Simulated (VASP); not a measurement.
AlNi3, 4 atoms in the cell. It takes space group Fm-3m (No. 225, cubic). The conventional cell has a = 5.993 Å, b = 5.993 Å, c = 5.993 Å, α = 90.00°, β = 90.00°, γ = 90.00°. Within 3.4 Å of Al (site symmetry m-3m) lie 14 Ni at 2.60 to 3.00 Å. Within 3.4 Å of Ni (site symmetry -43m) lie 4 Al at 2.60 Å and 10 Ni at 2.60 to 3.00 Å. Ni (site symmetry m-3m) has 8 Ni at 2.60 Å and 6 Al at 3.00 Å within 3.4 Å. 

* Program: VASP 6.6.1
* Task: single point
* Functional: PBE
* Potentials or basis: VASP PAW PBE potentials, release 64 (Al, Ni)
* Cutoff: 520 eV
* k mesh: 14 × 14 × 14
* Occupations: gaussian, width 0.15 eV
* Spin: collinear spin, ferromagnetic start
* Starting moments: [0.0, 0.75, 0.75, 0.75] μB
* Fixed moment: 2.25 μB
* Dipole correction: no
* Further INCAR settings: ALGO = Fast; EDIFF = 1e-07; NBANDS = 28

Potentials or basis: VASP PAW PBE potentials, release 64 (Al, Ni).

Launch:

```bash
$ cat potpaw_PBE.64/Al/POTCAR potpaw_PBE.64/Ni/POTCAR > POTCAR
$ mpirun -np 1 vasp_std > vasp.out
```

Hardware: 1 thread of Oxide Virtual Turin-like Processor (shared host).

Question: How long does it take, and how much memory?

Answer: Run time: 7.7 min on 1 thread of Oxide Virtual Turin-like Processor, on a shared host, peak memory 0.32 GiB. Counts: scf iterations 17, k points 104.
